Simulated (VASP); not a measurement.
# Si3C4 (Im-3m) in VASP: single point with PBE

Aim: the single point of Si3C4 with PBE.

Everything below comes from runs of VASP 6.6.1. Logs are shortened: lines on timing, memory, paths and dates and some standing lists are left out, and cuts for length are marked.

## (1) The cell of the first run

The structure is cubic, space group Im-3m (No. 229). The conventional cell has a = 5.107 Å, b = 5.107 Å, c = 5.107 Å, α = 90.00°, β = 90.00°, γ = 90.00°. Within 2.9 Å of Si (site symmetry 4/mmm) lie 8 C at 2.21 Å and 4 Si at 2.55 Å. C (site symmetry -3m) has 6 Si at 2.21 Å and 6 C at 2.55 Å within 2.9 Å.

The cell was generated, and may not be a known phase.

## (2) Single point, PBE

File INCAR:

```
SYSTEM = Si3C4
PREC = Accurate
ENCUT = 600
EDIFF = 1E-6
ISMEAR = 0
SIGMA = 0.2
LREAL = .False.
LASPH = .True.
NELM = 120
ALGO = Normal
ISIF = 2
LWAVE = .False.
LCHARG = .False.
GGA = PE
NBANDS = 23
GGA_COMPAT = .False.
```

File KPOINTS:

```
Automatic mesh
0
Gamma
  4 4 4
  0 0 0
```

File POSCAR:

```
Si3C4
1.0
   -2.5532906713      2.5532906713      2.5532906713
    2.5532906713     -2.5532906713      2.5532906713
    2.5532906713      2.5532906713     -2.5532906713
Si C
3 4
Direct
    0.0000000000      0.5000000000      0.5000000000
    0.5000000000      0.0000000000      0.5000000000
    0.5000000000      0.5000000000      0.0000000000
    0.5000000000      0.5000000000      0.5000000000
    0.0000000000      0.0000000000      0.5000000000
    0.0000000000      0.5000000000      0.0000000000
    0.5000000000      0.0000000000      0.0000000000
```

Potentials or basis: VASP PAW PBE potentials, release 64 (Si, C).

The run is started by

```sh
cat potpaw_PBE.64/Si/POTCAR potpaw_PBE.64/C/POTCAR > POTCAR
mpirun -np 1 vasp_std > vasp.out
```

OUTCAR:

```text
SYSTEM = Si3C4
   PREC = Accurate
   ENCUT = 600
   EDIFF = 1E-6
   ISMEAR = 0
   LREAL = .False.
   LASPH = .True.
   NELM = 120
   ISIF = 2
   GGA = PE

 ion  position               nearest neighbor table
   1  0.000  0.500  0.500-   4 2.21   5 2.21   6 2.21   7 2.21   6 2.21   5 2.21   4 2.21   7 2.21
                             2 2.55   3 2.55   2 2.55   3 2.55
   2  0.500  0.000  0.500-   4 2.21   5 2.21   6 2.21   7 2.21   7 2.21   4 2.21   5 2.21   6 2.21
                             3 2.55   1 2.55   1 2.55   3 2.55
   3  0.500  0.500  0.000-   4 2.21   5 2.21   6 2.21   7 2.21   4 2.21   7 2.21   6 2.21   5 2.21
                             2 2.55   1 2.55   1 2.55   2 2.55
   4  0.500  0.500  0.500-   1 2.21   2 2.21   3 2.21   3 2.21   2 2.21   1 2.21
   5  0.000  0.000  0.500-   1 2.21   2 2.21   3 2.21   1 2.21   2 2.21   3 2.21
   6  0.000  0.500  0.000-   1 2.21   2 2.21   3 2.21   1 2.21   3 2.21   2 2.21
   7  0.500  0.000  0.000-   1 2.21   2 2.21   3 2.21   2 2.21   3 2.21   1 2.21

  LATTYP: Found a body centered cubic cell.
 ALAT       =     5.1065813426

  Lattice vectors:

 A1 = (  -2.5532906713,   2.5532906713,   2.5532906713)
 A2 = (   2.5532906713,  -2.5532906713,   2.5532906713)
 A3 = (   2.5532906713,   2.5532906713,  -2.5532906713)

Analysis of symmetry for initial positions (statically):
=====================================================================
 Subroutine PRICEL returns:
 Original cell was already a primitive cell.

 Routine SETGRP: Setting up the symmetry group for a
 body centered cubic supercell.

 Subroutine GETGRP returns: Found 48 space group operations
 (whereof 48 operations were pure point group operations)
 out of a pool of 48 trial point group operations.

The static configuration has the point symmetry O_h .

Analysis of symmetry for dynamics (positions and initial velocities):
=====================================================================
 Subroutine PRICEL returns:
 Original cell was already a primitive cell.

 Routine SETGRP: Setting up the symmetry group for a
 body centered cubic supercell.

 Subroutine GETGRP returns: Found 48 space group operations
 (whereof 48 operations were pure point group operations)
 out of a pool of 48 trial point group operations.

The dynamic configuration has the point symmetry O_h .

 Subroutine INISYM returns: Found 48 space group operations
 (whereof 48 operations are pure point group operations),
 and found     1 'primitive' translations

----------------------------------------------------------------------------------------

                                     Primitive cell

  volume of cell :      66.5826

  direct lattice vectors                    reciprocal lattice vectors
    -2.553290671  2.553290671  2.553290671     0.000000000  0.195825726  0.195825726
     2.553290671 -2.553290671  2.553290671     0.195825726  0.000000000  0.195825726
     2.553290671  2.553290671 -2.553290671     0.195825726  0.195825726  0.000000000

  length of vectors
     4.422429169  4.422429169  4.422429169     0.276939398  0.276939398  0.276939398

  position of ions in fractional coordinates (direct lattice)
     0.000000000  0.500000000  0.500000000
     0.500000000  0.000000000  0.500000000
     0.500000000  0.500000000  0.000000000
     0.500000000  0.500000000  0.500000000
     0.000000000  0.000000000  0.500000000
     0.000000000  0.500000000  0.000000000
     0.500000000  0.000000000  0.000000000

  ion indices of the primitive-cell ions
   primitive index   ion index
                 1           1
                 2           2
                 3           3
                 4           4
                 5           5
                 6           6
                 7           7

----------------------------------------------------------------------------------------

 KPOINTS: Automatic mesh

Automatic generation of k-mesh.
 Grid dimensions read from file:
 generate k-points for:    4    4    4

 Generating k-lattice:

  Cartesian coordinates                     Fractional coordinates (reciprocal lattice)
     0.000000000  0.048956432  0.048956432     0.250000000  0.000000000  0.000000000
     0.048956432  0.000000000  0.048956432     0.000000000  0.250000000  0.000000000
     0.048956432  0.048956432  0.000000000     0.000000000  0.000000000  0.250000000

  Length of vectors
     0.069234849  0.069234849  0.069234849

  Shift w.r.t. Gamma in fractional coordinates (k-lattice)
     0.000000000  0.000000000  0.000000000

 Subroutine IBZKPT returns following result:
 ===========================================

 Found      8 irreducible k-points:

 Following reciprocal coordinates:
            Coordinates               Weight
  0.000000  0.000000  0.000000      1.000000
  0.250000  0.000000  0.000000     12.000000
  0.500000  0.000000  0.000000      6.000000
  0.250000  0.250000  0.000000     24.000000
  0.250000  0.250000  0.250000      2.000000
 -0.250000  0.250000  0.250000      6.000000
  0.500000  0.500000  0.250000     12.000000
  0.500000  0.500000  0.500000      1.000000
   k-points           NKPTS =      8   k-points in BZ     NKDIM =      8   number of bands    NBANDS=     23
   number of dos      NEDOS =    301   number of ions     NIONS =      7
   total plane-waves  NPLWV =  46656
   dimension x,y,z NGX =    36 NGY =   36 NGZ =   36
   dimension x,y,z NGXF=    72 NGYF=   72 NGZF=   72
   ions per type =               3   4
   NGX,Y,Z   is equivalent  to a cutoff of  13.53, 13.53, 13.53 a.u.
   NGXF,Y,Z  is equivalent  to a cutoff of  27.07, 27.07, 27.07 a.u.
 SYSTEM =  Si3C4
   PREC   = accura    normal or accurate (medium, high low for compatibility)
   ISTART =      0    job   : 0-new  1-cont  2-samecut
   ICHARG =      2    charge: 1-file 2-atom 10-const
   ISPIN  =      1    spin polarized calculation?
   LNONCOLLINEAR =      F non collinear calculations
   LSORBIT =      F    spin-orbit coupling
   LASPH  =      T    aspherical Exc in radial PAW
   ENCUT  =  600.0 eV  44.10 Ry    6.64 a.u.   8.83  8.83  8.83*2*pi/ulx,y,z
   NELM   =    120;   NELMIN=  2; NELMDL= -5     # of ELM steps
   EDIFF  = 0.1E-05   stopping-criterion for ELM
   LREAL  =      F    real-space projection
   EDIFFG = 0.1E-04   stopping-criterion for IOM
   NSW    =      0    number of steps for IOM
   IBRION =     -1    ionic relax: 0-MD 1-quasi-New 2-CG
   NFREE  =      0    steps in history (QN), initial steepest desc. (CG)
   ISIF   =      2    stress and relaxation
   ISYM   =      2    0-nonsym 1-usesym 2-fastsym
   POTIM  = 0.5000    time-step for ionic-motion
   TEBEG  =    0.0;   TEEND  =   0.0 temperature during run
   PSTRESS=    0.0 pullay stress
   NELECT =      28.0000    total number of electrons
   NUPDOWN=      -1.0000    fix difference up-down
   EMIN   =  10.00;   EMAX   =-10.00  energy-range for DOS
   EFERMI =   0.00;   METHOD = LEGACY
   ISMEAR =     0;   SIGMA  =   0.20  broadening in eV -4-tet -1-fermi 0-gaus
   EFERMI_NEDOS =   21; number of points for ismear=-14 and -15
   IALGO  =     38    algorithm
   IMIX   =      4    mixing-type and parameters
     AMIX     =   0.40;   BMIX     =  1.00
     AMIX_MAG =   1.60;   BMIX_MAG =  1.00
  volume/ion in A,a.u.               =       9.51        64.19
  Fermi-wavevector in a.u.,A,eV,Ry     =   1.226518  2.317783 20.467875  1.504346
  Thomas-Fermi vector in A             =   2.361516
   LORBIT       =      0    0 simple, 1 ext, 2 COOP (PROOUT), +10 PAW based schemes
   GGA     = PE    functional components
   LHFCALC =     F    Hartree Fock is set to
   AEXX    =    0.0000 exact exchange contribution
   IVDW    =     0    specifies the selected vdW correction
   LEPSILON=     F    determine dielectric tensor
   LRPA    =     F    only Hartree local field effects (RPA)
 non-spin polarized calculation
 Gauss-broadening in eV      SIGMA  =   0.20
  energy-cutoff  :      600.00
  volume of cell :       66.58
 maximum number of plane-waves:      2243
   NGX = 17   NGY = 17   NGZ = 17

 number of electron      28.0000000 magnetization

 Free energy of the ion-electron system (eV)
  ---------------------------------------------------
  ext. energy  EPLUGINS =         0.00000000
  ---------------------------------------------------
  free energy    TOTEN  =       -38.23297220 eV

  energy without entropy =      -38.16131255  energy(sigma->0) =      -38.19714237

 E-fermi :   9.8796     XC(G=0): -11.9290

 val. band max:        9.8740752825   @ k =   0.5000   0.5000   0.5000
 cond. band min:       9.8846697558   @ k =   0.0000   0.0000   0.0000
 fundamental gap:      0.0105944733
 Fermi energy:         9.8796059165

 k-point     1 :       0.0000    0.0000    0.0000
  band No.  band energies     occupation
      1      -7.6741      2.00000
      2       0.2600      2.00000
      3       0.2600      2.00000
      4       0.2600      2.00000
      5       1.2433      2.00000
      6       1.2433      2.00000
[... 15 lines left out ...]
     22      16.5737      0.00000
     23      19.5321      0.00000

 k-point     2 :       0.2500    0.0000    0.0000
  band No.  band energies     occupation
      1      -7.0651      2.00000
      2      -2.3434      2.00000
      3      -1.0279      2.00000
      4      -0.3524      2.00000
      5       0.8590      2.00000
      6       1.5862      2.00000
[... 15 lines left out ...]
     22      17.3035      0.00000
     23      17.6066      0.00000

 k-point     3 :       0.5000    0.0000    0.0000
  band No.  band energies     occupation
      1      -5.5736      2.00000
      2      -4.8653      2.00000
      3      -1.5901      2.00000
      4      -0.7668      2.00000
      5       0.4628      2.00000
      6       1.4886      2.00000
[... 15 lines left out ...]
     22      16.2585      0.00000
     23      16.7947      0.00000

 k-point     4 :       0.2500    0.2500    0.0000
  band No.  band energies     occupation
      1      -5.8860      2.00000
      2      -3.7438      2.00000
      3      -3.0957      2.00000
      4      -0.8882      2.00000
      5       1.2115      2.00000
      6       2.3744      2.00000
[... 15 lines left out ...]
     22      15.9194      0.00000
     23      17.0780      0.00000

 k-point     5 :       0.2500    0.2500    0.2500
  band No.  band energies     occupation
      1      -4.3505      2.00000
      2      -4.3505      2.00000
      3      -4.3505      2.00000
      4      -2.5952      2.00000
      5       4.8762      2.00000
      6       4.8762      2.00000
[... 15 lines left out ...]
     22      15.2070      0.00000
     23      16.5005      0.00000

 k-point     6 :      -0.2500    0.2500    0.2500
  band No.  band energies     occupation
      1      -6.4621      2.00000
      2      -2.3414      2.00000
      3      -2.3414      2.00000
      4      -1.3370      2.00000
      5       0.7822      2.00000
      6       1.2820      2.00000
[... 15 lines left out ...]
     22      17.5404      0.00000
     23      17.6049      0.00000

 k-point     7 :       0.5000    0.5000    0.2500
  band No.  band energies     occupation
      1      -4.9520      2.00000
      2      -4.3941      2.00000
      3      -2.8939      2.00000
      4      -1.2697      2.00000
      5       0.0657      2.00000
      6       1.4390      2.00000
[... 15 lines left out ...]
     22      15.6622      0.00000
     23      16.2041      0.00000

 k-point     8 :       0.5000    0.5000    0.5000
  band No.  band energies     occupation
      1      -3.4509      2.00000
      2      -3.4509      2.00000
      3      -3.4509      2.00000
      4      -2.6170      2.00000
      5      -2.6170      2.00000
      6       1.6808      2.00000
[... 15 lines left out ...]
     22      17.0078      0.00000
     23      17.0122      0.00000

------------------------ aborting loop because EDIFF is reached ----------------------------------------

  FORCE on cell =-STRESS in cart. coord.  units (eV):
  Direction    XX          YY          ZZ          XY          YZ          ZX
  --------------------------------------------------------------------------------------
  -------------------------------------------------------------------------------------
  Total        0.0175169      0.0175169      0.0175169      0.0000000      0.0000000     -0.0000000
  in kB        0.4215088      0.4215088      0.4215088      0.0000000      0.0000000     -0.0000000
  external PRESSURE =       0.4215088 kB  Pullay stress =       0.0000000 kB

 VOLUME and BASIS-vectors are now :
 -----------------------------------------------------------------------------
  energy-cutoff  :      600.00
  volume of cell :       66.58
      direct lattice vectors                 reciprocal lattice vectors
    -2.553290671  2.553290671  2.553290671     0.000000000  0.195825726  0.195825726
     2.553290671 -2.553290671  2.553290671     0.195825726  0.000000000  0.195825726
     2.553290671  2.553290671 -2.553290671     0.195825726  0.195825726  0.000000000

 POSITION                                       TOTAL-FORCE (eV/Angst)
 -----------------------------------------------------------------------------------
      2.55329      0.00000      0.00000        -0.000000      0.000000     -0.000000
      0.00000      2.55329      0.00000         0.000000     -0.000000     -0.000000
      0.00000      0.00000      2.55329        -0.000000     -0.000000      0.000000
      1.27665      1.27665      1.27665         0.000000     -0.000000      0.000000
      1.27665      1.27665     -1.27665        -0.000000      0.000000     -0.000000
      1.27665     -1.27665      1.27665         0.000000      0.000000      0.000000
     -1.27665      1.27665      1.27665         0.000000      0.000000     -0.000000
 -----------------------------------------------------------------------------------
    total drift:                               -0.000000     -0.000000      0.000000

  FREE ENERGIE OF THE ION-ELECTRON SYSTEM (eV)
  ---------------------------------------------------
  free  energy   TOTEN  =       -38.2329722000 eV

  energy  without entropy=      -38.1613125499  energy(sigma->0) =      -38.19714237
```

Wall time 16 s (1 thread of Intel Xeon 8481C, shared host); peak memory 0.2 GiB.

Results:

```
Free energy            : -38.2330 eV
Pressure               : 0.0 GPa
Band gap on the k mesh : zero (bands 14 and 15 overlap by 3.24 eV)
```

Levels at points of the mesh, in eV from the Fermi level:
```tsv
k point	band 11	band 12	band 13	band 14	band 15	band 16	band 17	band 18
(0.00, 0.00, 0.00)	-5.09	-5.09	-0.16	0.01	0.01	0.01	2.70	2.70
(0.50, 0.00, 0.00)	-2.71	-2.54	-1.47	-1.45	1.41	1.42	1.71	1.75
(0.50, 0.50, 0.50)	-0.01	-0.01	-0.01	1.02	1.02	1.02	2.27	2.27
```

Caveat: the k points lie up to 0.44 Å⁻¹ apart, too coarse for converged energies and pressures of a metal.
